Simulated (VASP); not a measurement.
Runs of VASP 6.6.1 on MoS2. The structure is that of space group P-3m1 (No. 164), or close to it. The cells are those of the table. 

```tsv
level	potentials or basis	cell	gap on the mesh (eV)	pressure (GPa)	largest force (eV/Å)
r2SCAN	VASP PAW PBE potentials, release 64 (Mo_sv, S)	a = 3.249, b = 3.249, c = 6.354 Å, angles 90.0, 90.0, 120.0°, 3 atoms	none	-2.6	0.22
r2SCAN	VASP PAW PBE potentials, release 64 (Mo_sv, S)	a = 3.206, b = 3.206, c = 6.270 Å, angles 90.0, 90.0, 120.0°, 3 atoms	none	(a)	0.42
r2SCAN	VASP PAW PBE potentials, release 64 (Mo_sv, S)	a = 3.270, b = 3.270, c = 6.396 Å, angles 90.0, 90.0, 120.0°, 3 atoms	none	-4.9	0.51
LDA	VASP PAW LDA potentials, release 64 (Mo_sv, S)	a = 3.270, b = 3.270, c = 6.396 Å, angles 90.0, 90.0, 120.0°, 3 atoms	none	-10.3	0.71
```

Alike in all rows: no spin polarisation; cutoff (eV) 520; smearing fermi-dirac 0.05 eV.

Task: Estimate the missing entries.

Result: (a) 2.9.

Caveats: the PAW data sets were made with another functional, which shifts forces and pressure a little (at least some runs); the cell stands under tension (at least some runs).

A k mesh can miss the band edges, and the runs leave out spin-orbit coupling on Mo.

A gap of «none» marks levels without a gap at the run's occupations.

Wall times with 3 atoms in the input: LDA single point, 25 s; r2SCAN single point (3 runs), 83 s to 1.9 min each. They ran on one MPI rank of Intel Xeon 6975P-C (Granite Rapids). Launch command: `mpirun -np 1 vasp_std > vasp.out`. This isn't a like-for-like benchmark. The hosts were shared with other jobs, which can slow a run.
